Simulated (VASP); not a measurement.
Wanted: the native input for a VASP 6.6.1 run.

```
Task                   : single point
Functional             : PBE
Potentials or basis    : VASP PAW PBE potentials, release 64 (Zn, S)
Cutoff                 : 520 eV
k mesh                 : 12 × 12 × 4
Occupations            : gaussian, width 0.02 eV
Spin                   : no spin polarisation
Dipole correction      : no
Further INCAR settings : ALGO = Normal; EDIFF = 1e-06; NBANDS = 26
```

The structure of ZnS lies in POSCAR:

```
ZnS
1.0
    3.9209482742      0.0000000000      0.0000000000
   -1.9604741371      3.3956408124      0.0000000000
    0.0000000000      0.0000000000      6.2364129731
Zn S
2 2
Direct
    0.3333333333      0.6666666667     -0.0023002354
    0.6666666667      0.3333333333      0.4976997646
    0.3333333333      0.6666666667      0.3773002354
    0.6666666667      0.3333333333      0.8773002354
```

This cell differs from its parent crystal: biaxial strain in the a-b plane: +2.0 %, then relaxed in part.

These files were run (other wordings do the same):

INCAR

```
PREC = Accurate
ENCUT = 520
EDIFF = 1E-6
ISMEAR = 0
SIGMA = 0.02
LREAL = False
LASPH = True
NELM = 60
ALGO = Normal
ISIF = 2
LWAVE = False
LCHARG = False
GGA = PE
NBANDS = 26
```

KPOINTS

```
Automatic mesh
0
Gamma
  12 12 4
```

Potentials or basis: VASP PAW PBE potentials, release 64 (Zn, S).

Run with:

```sh
$ cat potpaw_PBE.64/Zn/POTCAR potpaw_PBE.64/S/POTCAR > POTCAR
$ mpirun -np 1 vasp_std > vasp.out
```

It gave:

| Property | Result |
| --- | --- |
| Pressure | -1.6 GPa |
| Band gap on the k mesh | 1.96 eV |

Caveat: the cell differs from its parent crystal (biaxial strain in the a-b plane: +2.0 %, then relaxed in part).

Wall time 47 s on 1 thread of AMD EPYC 9R45 96-Core Processor (Zen 5) (shared host), peak memory 0.22 GiB.
